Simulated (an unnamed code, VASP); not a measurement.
**Two plane-wave programs on Bi**

```xyz
2
Lattice="2.2660 1.3083 3.8798 -2.2660 1.3083 3.8798 0.0000 -2.6165 3.8798" Properties=species:S:1:pos:R:3 pbc="T T T"
Bi    0.0000    0.0000    2.7614
Bi    0.0000    0.0000    8.8779
```

Alike in both runs: functional PBE; dispersion D4; k mesh 10 × 10 × 10; occupations fermi-dirac, width 0.1 eV; no spin polarisation.

The unnamed code relaxed the structure, and its values are those at the end. VASP's run is a single point on that final structure, the one shown.

```csv
,VASP,unnamed code
version,VASP 6.6.1,unnamed code
potentials or method,"VASP PAW PBE potentials, release 64 (Bi_d), cutoff 500 eV","plane waves, PAW"
valence electrons in the cell,30,30
```

VASP gave:

```
pressure (GPa) : -0.1
```

Task: What did the unnamed code give for the same quantities?

Result: Pressure (GPa): 0.0.

Neither program's run includes spin-orbit coupling.
